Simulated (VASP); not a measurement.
# NbP in VASP: notebook, part 2 of 2

VASP 6.6.1. Earlier steps stand in the parts before.

## Step 3: Single point, PBE

File INCAR:

```
PREC = Accurate ; ENCUT = 400
EDIFF = 1E-6 ; ISMEAR = -1
SIGMA = 0.1491 ; LREAL = F
LASPH = T ; NELM = 120
ALGO = Normal ; ISIF = 2
LWAVE = F ; LCHARG = F
GGA = PE ; NBANDS = 116
ISYM = 0 ; GGA_COMPAT = F
```

File KPOINTS:

```
Automatic mesh
0
Gamma
  1 1 1
  0.25 0.25 0.25
```

File POSCAR:

```
NbP
1.0
    7.0993410000      0.0072470000      0.0970110000
    0.0072470000      7.2553080000      0.1316980000
    0.0970110000      0.1316980000      7.1123290000
Nb P
11 11
Direct
    0.1062916238      0.6517672090      0.4155936973
    0.4229942391      0.1533095131      0.6371609566
    0.0474039948      0.8043601724      0.8108222588
    0.5285490014      0.6723282150      0.1772792923
    0.4787607928      0.5342983025      0.6037955948
    0.8468218799      0.2427672227      0.4962877849
    0.7637469522      0.8555183066      0.4870788590
    0.6303456005      0.0884463697      0.1645448816
    0.8809138514      0.4443880370      0.0832657841
    0.0388518878      0.0888772929      0.2047510707
    0.0890767590      0.2918721022      0.7827412937
    0.6162947958      0.3962364575      0.3387611957
    0.3076389780     -0.0152734733      0.9329321128
    0.8562164343      0.5907545654      0.6812151677
    0.1081377230      0.9808226078      0.5314903284
    0.4060642304      0.8654849612      0.4380574443
    0.8703590437      0.8137350100      0.1299668963
    0.2269276485      0.3320550381      0.4536582233
    0.3851423872      0.7185404018      0.8311283994
    0.5577513571      0.3674521575      0.9478306289
    0.7790371927      0.0556052396      0.8275385917
    0.2295458571      0.3930977661      0.0379741063
```

Potentials or basis: VASP PAW PBE potentials, release 64 (Nb_sv, P).

Run with:

```console
$ cat potpaw_PBE.64/Nb_sv/POTCAR potpaw_PBE.64/P/POTCAR > POTCAR
$ mpirun -np 1 vasp_std > vasp.out
```

OUTCAR:

```text
PREC = Accurate
   ENCUT = 400
   EDIFF = 1E-6
   ISMEAR = -1
   LREAL = F
   LASPH = T
   NELM = 120
   ISIF = 2
   GGA = PE
   ISYM = 0

 ion  position               nearest neighbor table
   1  0.106  0.652  0.416-  18 2.48  15 2.55  14 2.58  16 2.65  17 2.88   7 2.89
   2  0.423  0.153  0.637-  18 2.30  13 2.51  16 2.57  15 2.70  11 2.76   5 2.79  20 2.93  21 2.97

   3  0.047  0.804  0.811-  14 2.30  15 2.35  13 2.46  19 2.48  17 2.57  21 2.64
   4  0.529  0.672  0.177-  12 2.36  16 2.50  17 2.65  19 2.70  20 2.80
   5  0.479  0.534  0.604-  19 2.22  12 2.35  18 2.59  16 2.69  20 2.76  14 2.78   2 2.79
   6  0.847  0.243  0.496-  12 2.27  15 2.66  21 2.71  10 2.72  11 2.74  18 2.78   7 2.88  14 2.89

   7  0.764  0.856  0.487-  14 2.42  16 2.57  15 2.64  17 2.66  21 2.87   6 2.88   1 2.89   8 2.97

   8  0.630  0.088  0.165-  20 2.56  12 2.59  21 2.61  17 2.63  10 2.92  16 2.92  13 2.97   7 2.97
[... 17 lines left out ...]
  19  0.385  0.719  0.831-  13 2.15   5 2.22   3 2.48   4 2.70  20 2.93  22 2.94  16 2.96
  20  0.558  0.367  0.948-  22 2.41   8 2.56   9 2.58   5 2.76   4 2.80  12 2.84  21 2.89  19 2.93
                             2 2.93
  21  0.779  0.056  0.828-   8 2.61   3 2.64   6 2.71  11 2.80  17 2.81   7 2.87  20 2.89   2 2.97
[... 173 lines left out ...]
      1     -44.7312      2.00000
      2     -44.6120      2.00000
      3     -44.5778      2.00000
      4     -44.5396      2.00000
      5     -44.5363      2.00000
      6     -44.4839      2.00000
[... 103 lines left out ...]
    110      11.7758      0.00028
    111      11.8697      0.00015
 [bands above 111 left out]

------------------------ aborting loop because EDIFF is reached ----------------------------------------

  FORCE on cell =-STRESS in cart. coord.  units (eV):
  Direction    XX          YY          ZZ          XY          YZ          ZX
  --------------------------------------------------------------------------------------
  -------------------------------------------------------------------------------------
  Total       10.6361273      4.7891865     17.1412509     -7.1896014      6.2296941      0.8654270
  in kB       46.5409866     20.9562615     75.0057518    -31.4598662     27.2595562      3.7868883
  external PRESSURE =      47.5009999 kB  Pullay stress =       0.0000000 kB

 VOLUME and BASIS-vectors are now :
 -----------------------------------------------------------------------------
  energy-cutoff  :      400.00
  volume of cell :      366.15
      direct lattice vectors                 reciprocal lattice vectors
     7.099341000  0.007247000  0.097011000     0.140884485 -0.000105877 -0.001919681
     0.007247000  7.255308000  0.131698000    -0.000105877  0.137876546 -0.002551597
     0.097011000  0.131698000  7.112329000    -0.001919681 -0.002551597  0.140674352

 POSITION                                       TOTAL-FORCE (eV/Angst)
 -----------------------------------------------------------------------------------
      0.79964      4.78427      3.05199        -0.316390      0.062092     -1.517470
      3.06590      1.19929      4.59292         3.134269     -1.309720      0.423152
      0.42103      5.94301      5.87737        -0.157665      0.336852      2.127611
      3.77442      4.90513      1.40069        -1.053294      0.429305     -1.750193
      3.46133      3.95949      4.41120         0.234014     -0.746640     -0.736409
      6.06178      1.83285      3.64388         0.742505      1.085653      0.942486
[... 14 lines left out ...]
      5.61133      0.51806      5.96863         0.701022      0.960276     -0.788060
      1.63616      2.85871      0.34412         1.418737      0.866100      3.109414
 -----------------------------------------------------------------------------------
    total drift:                               -0.000285     -0.000407      0.001267

  FREE ENERGIE OF THE ION-ELECTRON SYSTEM (eV)
  ---------------------------------------------------
  free  energy   TOTEN  =      -177.2633601994 eV

  energy  without entropy=     -176.0140164610  energy(sigma->0) =     -176.63868833
```

OSZICAR:

```text
N       E                     dE             d eps       ncg     rms          rms(c)
DAV:   1     0.190743906714E+04    0.19074E+04   -0.91005E+04   232   0.140E+03
DAV:   2     0.963240633170E+01   -0.18978E+04   -0.18580E+04   276   0.554E+02
DAV:   3    -0.169230424731E+03   -0.17886E+03   -0.17434E+03   360   0.122E+02
[... 11 lines left out ...]
DAV:  15    -0.177263344349E+03    0.23465E-04   -0.11571E-03   392   0.149E-01    0.519E-02
DAV:  16    -0.177263355703E+03   -0.11354E-04   -0.26413E-04   368   0.687E-02    0.330E-02
DAV:  17    -0.177263355887E+03   -0.18420E-06   -0.76813E-05   336   0.400E-02    0.152E-02
DAV:  18    -0.177263359265E+03   -0.33780E-05   -0.22054E-05   352   0.201E-02    0.976E-03
DAV:  19    -0.177263360199E+03   -0.93408E-06   -0.54352E-06   224   0.116E-02
   1 F= -.17726336E+03 E0= -.17663869E+03  d E =-.124934E+01
```

stdout:

```text
POSCAR found type information on POSCAR NbP
 POSCAR found :  2 types and      22 ions
 scaLAPACK will be used
 -----------------------------------------------------------------------------
|                                                                             |
|                                                                             |
|     You have a (more or less) 'large supercell' and for larger cells it     |
|     might be more efficient to use real-space projection operators.         |
|     Therefore, try LREAL= Auto in the INCAR file.                           |
|     Mind: For very accurate calculation, you might also keep the            |
|     reciprocal projection scheme (i.e. LREAL=.FALSE.).                      |
|                                                                             |
 -----------------------------------------------------------------------------

 LDA part: xc-table for (Slater+PW92), standard interpolation
 POSCAR, INCAR and KPOINTS ok, starting setup
 FFT: planning ... GRIDC
 FFT: planning ... GRID_SOFT
 FFT: planning ... GRID
 WAVECAR not read
 entering main loop
```

Wall time 2 min (1 thread of Intel Xeon 8481C, shared host); peak memory 0.31 GiB.

What came out:

- Free energy: -177.2634 eV
- Pressure: 4.8 GPa
- Largest force: 3.730 eV/Å

Forces in eV/Å, atoms in the order of the input:
```
Nb  -0.316  0.062 -1.517
Nb   3.134 -1.310  0.423
Nb  -0.158  0.337  2.128
Nb  -1.053  0.429 -1.750
Nb   0.234 -0.747 -0.736
Nb   0.743  1.086  0.942
Nb  -0.222  0.515  0.943
Nb  -1.011 -0.176 -0.934
Nb  -0.476  1.202  0.440
Nb   1.784 -0.060 -1.456
Nb  -1.801 -1.373 -1.195
P   -0.394 -0.935 -2.343
P    0.653  2.146  1.853
P   -1.032 -3.511 -0.400
P   -0.105  0.951 -0.841
P    0.991 -1.215 -0.868
P   -1.396 -1.729  1.379
P   -1.324  0.712 -1.341
P    0.223  1.463  3.424
P   -0.591  0.326 -0.473
P    0.701  0.960 -0.788
P    1.419  0.866  3.109
```

Caveat: the k points lie up to 0.89 Å⁻¹ apart, too coarse for converged energies, forces and pressures; the atoms stand as in a frame of molecular dynamics.
